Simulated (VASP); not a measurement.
Here is a VASP 6.6.1 calculation.

File INCAR:

```
SYSTEM = Co
PREC = Accurate
ENCUT = 600
EDIFF = 1E-6
ISMEAR = 0
SIGMA = 0.1
LREAL = .False.
LASPH = .True.
NELM = 200
ALGO = Normal
ISIF = 2
LWAVE = .False.
LCHARG = .False.
ISPIN = 2
MAGMOM = 1.76 1.76
LORBIT = 11
LMAXMIX = 4
GGA = RE
IVDW = 12
NBANDS = 20
GGA_COMPAT = .False.
```

Contents of KPOINTS:

```
regular mesh
0
Gamma
  21 21 10
  0 0 0
```

File POSCAR:

```
Co
1.0
    2.4621170845      0.0000000000      0.0000000000
   -1.2310585422      2.1322559422      0.0000000000
    0.0000000000      0.0000000000      3.9811685945
Co
2
Direct
    0.3333333333      0.6666666667      0.2500000000
    0.6666666667      0.3333333333      0.7500000000
```

Potentials or basis: VASP PAW PBE potentials, release 64 (Co).

The run is started by

```bash
$ cat potpaw_PBE.64/Co/POTCAR > POTCAR
$ mpirun -np 1 vasp_std > vasp.out
```

**Question.** What does it give for the net moment?

**Answer.** 3.15 μB per cell.

**Question.** What does it give for the dispersion energy per atom?

**Answer.** -0.833 eV.

**Question.** Estimate the pressure.

**Answer.** -1.0 GPa.

Stress tensor (GPa, compression positive):
```
-0.91  0.00  0.00
 0.00 -0.91  0.00
 0.00  0.00 -1.05
```

Caveat: the PAW data sets were made with another functional, which shifts forces and pressure a little.

The revPBE+D3(BJ) single point behind this (2 atoms in its input) took 2.3 min of wall time on one MPI rank of virtual AMD Turin. The host was shared, so the time is rough.
